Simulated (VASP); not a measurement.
Wanted: the native input for a VASP 6.6.1 run.

- Task: single point
- Functional: PBEsol
- Potentials or basis: VASP PAW PBE potentials, release 64 (Na_pv, Cl)
- Cutoff: 500 eV
- k mesh: 12 × 12 × 12
- Occupations: gaussian, width 0.02 eV
- Spin: no spin polarisation
- Dipole correction: no
- Further INCAR settings: ALGO = Normal; EDIFF = 1e-06; NBANDS = 14

The structure of NaCl lies in POSCAR:

```
NaCl
1.0
    0.0000000000      2.3589929881      2.3589929881
    2.3589929881      0.0000000000      2.3589929881
    2.3589929881      2.3589929881      0.0000000000
Na Cl
1 1
Direct
    0.0000000000      0.0000000000      0.0000000000
    0.5000000000      0.5000000000      0.5000000000
```

These files were run (other wordings do the same):

INCAR

```
PREC     = Accurate       # precision mode
ENCUT    = 500            # plane-wave cutoff, eV
EDIFF    = 1E-6           # SCF threshold, eV
ISMEAR   = 0              # smearing method
SIGMA    = 0.02           # smearing width, eV
LREAL    = False          # projectors in reciprocal space
LASPH    = True           # aspherical terms in the spheres
NELM     = 120            # most SCF steps
ALGO     = Normal         # electronic algorithm
ISIF     = 2              # what is computed and relaxed
LWAVE    = False          # write WAVECAR
LCHARG   = False          # write CHGCAR
GGA      = PS             # functional
NBANDS   = 14             # bands
GGA_COMPAT= False
```

KPOINTS

```
Automatic mesh
0
Gamma
  12 12 12
```

Potentials or basis: VASP PAW PBE potentials, release 64 (Na_pv, Cl).

Launch:

```bash
$ cat potpaw_PBE.64/Na_pv/POTCAR potpaw_PBE.64/Cl/POTCAR > POTCAR
$ mpirun -np 1 vasp_std > vasp.out
```

Results of the run:

```yaml
Pressure: 45.5 GPa
Band_gap_on_the_k_mesh: 6.55 eV (least direct gap 7.91 eV)
```

Caveat: the cell stands under pressure; the PAW data sets were made with another functional, which shifts forces and pressure a little.

Wall time 9.7 s on 1 thread of Intel(R) Xeon(R) Processor (Emerald Rapids), with other jobs on the host, peak memory 0.15 GiB.
